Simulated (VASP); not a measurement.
# TaN (P-62m) in VASP: a series of runs

The runs below take TaN through single point, with PBEsol.

All numbers are computed with VASP 6.6.1; they aren't measurements. Logs are shortened: lines on timing, memory, paths and dates and some standing lists are left out, and cuts for length are marked.

**1. The cell of the first run**

It takes space group P-62m (No. 189, hexagonal). The conventional cell has a = 5.179 Å, b = 5.179 Å, c = 2.954 Å, α = 90.00°, β = 90.00°, γ = 120.00°. Within 3.0 Å of Ta (site symmetry -6) lie 6 N at 2.17 Å and 5 Ta at 2.95 to 2.99 Å. Within 2.7 Å of Ta (site symmetry -62m) lie 3 N at 2.04 Å. Within 2.8 Å of N (site symmetry m2m) lie 5 Ta at 2.04 to 2.17 Å and 4 N at 2.76 Å.

**2. Single point, PBEsol (strain along c alone, the other axes held: +2.0 %, then relaxed in part)**

INCAR

```
  ALGO = Normal
  EDIFF = 1E-7
  ENCUT = 520
  GGA = PS
  ISIF = 2
  ISMEAR = 0
  LASPH = T
  LCHARG = F
  LREAL = F
  LWAVE = F
  NBANDS = 33
  NELM = 80
  PREC = Accurate
  SIGMA = 0.1
```

KPOINTS

```
k-points
0
Gamma
  12 12 12
```

POSCAR

```
TaN
1.0
    5.1789208687      0.0000000000      0.0000000000
   -2.5894604343      4.4850770365      0.0000000000
    0.0000000000      0.0000000000      2.9539172239
Ta N
3 3
Direct
    0.3333333333      0.6666666667      0.5000000000
    0.6666666667      0.3333333333      0.5000000000
    0.0000000000      0.0000000000      0.0000000000
    0.3934575981      0.0000000000      0.0000000000
    0.6065424019      0.6065424019      0.0000000000
    0.0000000000      0.3934575981      0.0000000000
```

Potentials or basis: VASP PAW PBE potentials, release 64 (Ta_pv, N).

On the command line:

```sh
$ cat potpaw_PBE.64/Ta_pv/POTCAR potpaw_PBE.64/N/POTCAR > POTCAR
$ mpirun -np 1 vasp_std > vasp.out
```

OUTCAR:

```text
EDIFF = 1E-7
   ENCUT = 520
   GGA = PS
   ISIF = 2
   ISMEAR = 0
   LASPH = T
   LREAL = F
   NELM = 80
   PREC = Accurate

 ion  position               nearest neighbor table
   1  0.333  0.667  0.500-   4 2.17   4 2.17   6 2.17   6 2.17   5 2.17   5 2.17   2 2.99   2 2.99
                             2 2.99   3 3.33   3 3.33   3 3.33   3 3.33   3 3.33   3 3.33
   2  0.667  0.333  0.500-   6 2.17   6 2.17   4 2.17   4 2.17   5 2.17   5 2.17   1 2.99   1 2.99
                             1 2.99   3 3.33   3 3.33   3 3.33   3 3.33   3 3.33   3 3.33
   3  0.000  0.000  0.000-   6 2.04   4 2.04   5 2.04   2 3.33   1 3.33   1 3.33   2 3.33   1 3.33
                             1 3.33   2 3.33   2 3.33   2 3.33   2 3.33   1 3.33   1 3.33
   4  0.393  0.000  0.000-   3 2.04   1 2.17   1 2.17   2 2.17   2 2.17
   5  0.607  0.607  0.000-   3 2.04   2 2.17   2 2.17   1 2.17   1 2.17
   6  0.000  0.393  0.000-   3 2.04   2 2.17   2 2.17   1 2.17   1 2.17

  LATTYP: Found a hexagonal cell.
 ALAT       =     5.1789208687
 C/A-ratio  =     0.5703731142

  Lattice vectors:

 A1 = (   5.1789208687,   0.0000000000,   0.0000000000)
 A2 = (  -2.5894604343,   4.4850770365,   0.0000000000)
 A3 = (   0.0000000000,   0.0000000000,   2.9539172239)

Analysis of symmetry for initial positions (statically):
=====================================================================
 Subroutine PRICEL returns:
 Original cell was already a primitive cell.

 Routine SETGRP: Setting up the symmetry group for a
 hexagonal supercell.

 Subroutine GETGRP returns: Found 12 space group operations
 (whereof 12 operations were pure point group operations)
 out of a pool of 24 trial point group operations.

The static configuration has the point symmetry D_3h.

Analysis of symmetry for dynamics (positions and initial velocities):
=====================================================================
 Subroutine PRICEL returns:
 Original cell was already a primitive cell.

 Routine SETGRP: Setting up the symmetry group for a
 hexagonal supercell.

 Subroutine GETGRP returns: Found 12 space group operations
 (whereof 12 operations were pure point group operations)
 out of a pool of 24 trial point group operations.

The dynamic configuration has the point symmetry D_3h.

 Subroutine INISYM returns: Found 12 space group operations
 (whereof 12 operations are pure point group operations),
 and found     1 'primitive' translations

----------------------------------------------------------------------------------------

                                     Primitive cell

[... 104 lines left out ...]
   ISIF   =      2    stress and relaxation
   ISYM   =      2    0-nonsym 1-usesym 2-fastsym
   POTIM  = 0.5000    time-step for ionic-motion
   TEBEG  =    0.0;   TEEND  =   0.0 temperature during run
   PSTRESS=    0.0 pullay stress
   NELECT =      48.0000    total number of electrons
   NUPDOWN=      -1.0000    fix difference up-down
   EMIN   =  10.00;   EMAX   =-10.00  energy-range for DOS
   EFERMI =   0.00;   METHOD = LEGACY
   ISMEAR =     0;   SIGMA  =   0.10  broadening in eV -4-tet -1-fermi 0-gaus
   EFERMI_NEDOS =   21; number of points for ismear=-14 and -15
   IALGO  =     38    algorithm
   IMIX   =      4    mixing-type and parameters
     AMIX     =   0.40;   BMIX     =  1.00
     AMIX_MAG =   1.60;   BMIX_MAG =  1.00
  volume/ion in A,a.u.               =      11.44        77.17
  Fermi-wavevector in a.u.,A,eV,Ry     =   1.453292  2.746323 28.736270  2.112056
  Thomas-Fermi vector in A             =   2.570575
   LORBIT       =      0    0 simple, 1 ext, 2 COOP (PROOUT), +10 PAW based schemes
   GGA     = PS    functional components
   LHFCALC =     F    Hartree Fock is set to
   AEXX    =    0.0000 exact exchange contribution
   IVDW    =     0    specifies the selected vdW correction
   LEPSILON=     F    determine dielectric tensor
   LRPA    =     F    only Hartree local field effects (RPA)
 non-spin polarized calculation
 Gauss-broadening in eV      SIGMA  =   0.10
  energy-cutoff  :      520.00
  volume of cell :       68.61
 maximum number of plane-waves:      1865
 NGX is ok and might be reduce to    40

 number of electron      48.0000004 magnetization

 Free energy of the ion-electron system (eV)
  ---------------------------------------------------
  ext. energy  EPLUGINS =         0.00000000
  ---------------------------------------------------
  free energy    TOTEN  =       -71.40237543 eV

  energy without entropy =      -71.40050212  energy(sigma->0) =      -71.40143877

 E-fermi :   8.1372     XC(G=0): -13.1207

 val. band max:        8.1299514784   @ k =   0.0000   0.0000   0.3333
 cond. band min:       8.1410339616   @ k =   0.2500   0.0000   0.1667
 fundamental gap:      0.0110824832
 Fermi energy:         8.1372381808

 k-point     1 :       0.0000    0.0000    0.0000
  band No.  band energies     occupation
      1     -28.0935      2.00000
      2     -28.0935      2.00000
      3     -27.7388      2.00000
      4     -27.7388      2.00000
      5     -27.6106      2.00000
      6     -27.4989      2.00000
[... 853 lines left out ...]
     32      11.7087      0.00000
     33      11.9060      0.00000

 [... further k-points ...]

------------------------ aborting loop because EDIFF is reached ----------------------------------------

  FORCE on cell =-STRESS in cart. coord.  units (eV):
  Direction    XX          YY          ZZ          XY          YZ          ZX
  --------------------------------------------------------------------------------------
  -------------------------------------------------------------------------------------
  Total       -1.0810712     -1.0810712     -5.2215079     -0.0000000      0.0000000      0.0000000
  in kB      -25.2439532    -25.2439532   -121.9267563     -0.0000000      0.0000000      0.0000000
  external PRESSURE =     -57.4715542 kB  Pullay stress =       0.0000000 kB

 VOLUME and BASIS-vectors are now :
 -----------------------------------------------------------------------------
  energy-cutoff  :      520.00
  volume of cell :       68.61
      direct lattice vectors                 reciprocal lattice vectors
     5.178920869  0.000000000  0.000000000     0.193090419  0.111480805  0.000000000
    -2.589460434  4.485077036  0.000000000     0.000000000  0.222961611  0.000000000
     0.000000000  0.000000000  2.953917224     0.000000000  0.000000000  0.338533521

 POSITION                                       TOTAL-FORCE (eV/Angst)
 -----------------------------------------------------------------------------------
     -0.00000      2.99005      1.47696         0.000000     -0.000000     -0.000000
      2.58946      1.49503      1.47696         0.000000     -0.000000     -0.000000
      0.00000      0.00000      0.00000         0.000000     -0.000000     -0.000000
      2.03769      0.00000      0.00000         0.019004     -0.000000      0.000000
      1.57062      2.72039      0.00000        -0.009502     -0.016458     -0.000000
     -1.01884      1.76469      0.00000        -0.009502      0.016458      0.000000
 -----------------------------------------------------------------------------------
    total drift:                               -0.000002     -0.000003      0.000000

  FREE ENERGIE OF THE ION-ELECTRON SYSTEM (eV)
  ---------------------------------------------------
  free  energy   TOTEN  =       -71.4023754286 eV

  energy  without entropy=      -71.4005021192  energy(sigma->0) =      -71.40143877
```

stdout:

```text
POSCAR found type information on POSCAR TaN
 POSCAR found :  2 types and       6 ions
 scaLAPACK will be used
 -----------------------------------------------------------------------------
|                                                                             |
|                                                                             |
|     You enforced a specific xc type in the INCAR file but a different       |
|     I HOPE YOU KNOW WHAT YOU ARE DOING!                                     |
|                                                                             |
 -----------------------------------------------------------------------------

 LDA part: xc-table for (Slater+PW92), standard interpolation
 POSCAR, INCAR and KPOINTS ok, starting setup
 FFT: planning ... GRIDC
 FFT: planning ... GRID_SOFT
 FFT: planning ... GRID
 WAVECAR not read
 entering main loop
```

Wall time 2.1 min (1 thread of AMD EPYC 9R45 (Zen 5), shared host); peak memory 0.32 GiB.

Results:

- Free energy: -71.4024 eV
- Pressure: -5.7 GPa
- Largest force: 0.019 eV/Å
- Band gap on the k mesh: zero (bands 24 and 25 overlap by 2.96 eV)

Forces on the atoms (eV/Å):
```
Ta   0.000  0.000  0.000
Ta   0.000  0.000  0.000
Ta   0.000  0.000  0.000
N    0.019  0.000  0.000
N   -0.010 -0.016  0.000
N   -0.010  0.016  0.000
```

Levels at points of the mesh, in eV from the Fermi level:
| k point | band 20 | band 21 | band 22 | band 23 | band 24 | band 25 | band 26 | band 27 | band 28 | band 29 |
| --- | --- | --- | --- | --- | --- | --- | --- | --- | --- | --- |
| (0.00, 0.00, 0.00) | -4.95 | -4.29 | -3.46 | -1.82 | -0.91 | -0.91 | 0.35 | 0.35 | 1.74 | 1.74 |
| (0.50, 0.00, 0.00) | -4.67 | -3.87 | -3.78 | -2.81 | -2.61 | 1.02 | 1.64 | 1.86 | 2.20 | 2.24 |
| (0.00, 0.00, 0.50) | -4.44 | -4.34 | -2.90 | -2.90 | 1.67 | 1.92 | 1.92 | 2.19 | 2.19 | 3.19 |
| (0.50, 0.00, 0.50) | -4.74 | -3.94 | -3.29 | -2.07 | -0.91 | 0.46 | 1.31 | 3.15 | 3.22 | 3.30 |

Caveat: the cell differs from its parent crystal (strain along c alone, the other axes held: +2.0 %, then relaxed in part); the stress differs along the axes, from -12 to -3 GPa; the PAW data sets were made with another functional, which shifts forces and pressure a little; spin-orbit coupling is left out, which moves the levels of the heavy elements.

**3. Single point, PBEsol (strain along c alone, the other axes held: +3.0 %, then relaxed in part)**

INCAR

```
ALGO = Normal ; EDIFF = 1E-6
ENCUT = 520 ; GGA = PS
ISIF = 2 ; ISMEAR = 0
LASPH = T ; LCHARG = F
LREAL = F ; LWAVE = F
NBANDS = 33 ; NELM = 80
PREC = Accurate ; SIGMA = 0.1
```

KPOINTS is that of step 2.

Edit POSCAR of step 2 so:

```diff
@@ -4,3 +4,3 @@
    -2.5894604343      4.4850770365      0.0000000000
-    0.0000000000      0.0000000000      2.9539172239
+    0.0000000000      0.0000000000      2.9828771967
 Ta N
```

Potentials or basis: VASP PAW PBE potentials, release 64 (Ta_pv, N).

On the command line:

```sh
$ cat potpaw_PBE.64/Ta_pv/POTCAR potpaw_PBE.64/N/POTCAR > POTCAR
$ mpirun -np 1 vasp_std > vasp.out
```

Wall time 2.8 min (1 thread of AMD EPYC 9R45 (Zen 5), shared host); peak memory 0.33 GiB.

Results (log left out):

| Item | Value |
| --- | --- |
| Free energy | -71.3393 eV |
| Pressure | -8.7 GPa |
| Largest force | 0.019 eV/Å |
| Band gap on the k mesh | zero (bands 24 and 25 overlap by 2.79 eV) |

Forces on the atoms (eV/Å):
```
Ta   0.000  0.000  0.000
Ta   0.000  0.000  0.000
Ta   0.000  0.000  0.000
N    0.019  0.000  0.000
N   -0.009 -0.016  0.000
N   -0.009  0.016  0.000
```

Stress tensor (GPa, compression positive):
```
 -4.06   0.00   0.00
  0.00  -4.06   0.00
  0.00   0.00 -18.08
```

Levels at points of the mesh, in eV from the Fermi level:
| k point | band 22 | band 23 | band 24 | band 25 | band 26 | band 27 |
| --- | --- | --- | --- | --- | --- | --- |
| (0.00, 0.00, 0.00) | -3.49 | -1.72 | -0.87 | -0.87 | 0.27 | 0.27 |
| (0.50, 0.00, 0.00) | -3.67 | -2.75 | -2.55 | 0.95 | 1.59 | 1.85 |
| (0.00, 0.00, 0.50) | -2.87 | -2.87 | 1.51 | 1.94 | 1.94 | 2.21 |
| (0.50, 0.00, 0.50) | -3.25 | -2.09 | -0.85 | 0.46 | 1.31 | 3.04 |

Caveat: the cell differs from its parent crystal (strain along c alone, the other axes held: +3.0 %, then relaxed in part); the stress differs along the axes, from -18 to -4 GPa; the PAW data sets were made with another functional, which shifts forces and pressure a little; spin-orbit coupling is left out, which moves the levels of the heavy elements.

The gap in the log of VASP goes by the Fermi energy; the results here count the filled bands.